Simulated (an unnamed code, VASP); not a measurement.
One calculation of Ni, two programs

File INCAR:

```
SYSTEM = Ni
ALGO = Normal
EDIFF = 1E-6
ENCUT = 520
GGA = PE
ISIF = 2
ISMEAR = -1
ISPIN = 2
LASPH = .TRUE.
LCHARG = .TRUE.
LELF = .TRUE.
LMAXMIX = 4
LORBIT = 11
LREAL = .FALSE.
LVHAR = .TRUE.
LWAVE = .FALSE.
MAGMOM = 1 1 1
NBANDS = 26
NELM = 150
PREC = Accurate
SIGMA = 0.05
```

Contents of KPOINTS:

```
k-points
0
G
  19 19 7
  0 0 0
```

POSCAR

```
Ni
1.0
    0.0000000000      1.7593077821     -1.7593077821
   -1.7593077821      0.0000000000      1.7593077821
    3.5186155641      3.5186155641      3.5186155641
Ni
3
Direct
    0.0000000000      0.0000000000      0.0000000000
    0.3333333330      0.6666666670      0.3333333330
    0.6666666670      0.3333333330      0.6666666670
```

Input for the unnamed code:

```yaml
crystal:
  lattice:
    - [0.0, 1.7593077821, -1.7593077821]
    - [-1.7593077821, 0.0, 1.7593077821]
    - [3.5186155641, 3.5186155641, 3.5186155641]
  atoms:
    - { symbol: Ni, position: [0.0, 0.0, 0.0], spin: 1.0 }
    - { symbol: Ni, position: [0.333333333, 0.666666667, 0.333333333], spin: 1.0 }
    - { symbol: Ni, position: [0.666666667, 0.333333333, 0.666666667], spin: 1.0 }
magnetization:
  spin_polarized: true
kpoints:
  mp_grid: { grid: [19, 19, 7] }
scf:
  occupations: { method: fermi_dirac, width: 0.05 }
hamiltonian:
  xc: pbe
  pseudopotentials: { kind: paw }
output:
  forces: true
  stress: true
  eigenvalues: true
```

Alike in both runs: task single point; functional PBE; k mesh 19 × 19 × 7; occupations fermi-dirac, width 0.05 eV; collinear spin.

|  | VASP | unnamed code |
| --- | --- | --- |
| version | VASP 6.6.1 | unnamed code |
| potentials or method | VASP PAW PBE potentials, release 64 (Ni) | PAW with the unnamed code's default frozen-core files, scalar-relativistic |
| plane-wave cutoff (eV) | 520 | 420 |
| valence electrons in the cell | 30 | 54 |

|  | VASP | unnamed code | unnamed code less VASP |
| --- | --- | --- | --- |
| pressure (GPa) | 0.0 | 0.1 | +0.14 |
| net moment per atom (μB) | 0.63 | 0.64 | +0.017 |
| size of the moment on the site where the two differ most (μB) | 0.64 | 0.68 | +0.044 |

Site moments also hang on the region over which each program counts them. The functional is the same, so the differences come from potentials, cutoffs and numerics. VASP's potentials hold 30 valence electrons a cell and the unnamed code's 54, so a difference there can come from the potentials and not from the codes.

Run times:

- unnamed code: 22 s of wall time on 2 threads of an Intel Xeon Platinum 8375C (Ice Lake), started by `dft run input.yaml --threads 2 --pin off --max-ram 6144MiB --backend cpu --events-out ev --progress --plain --runs-dir out`.

Each run was timed once on a host shared with other jobs, which can slow it. A time includes anything else that the run computed. The unnamed code was a development build. These times show the scale of the cost.
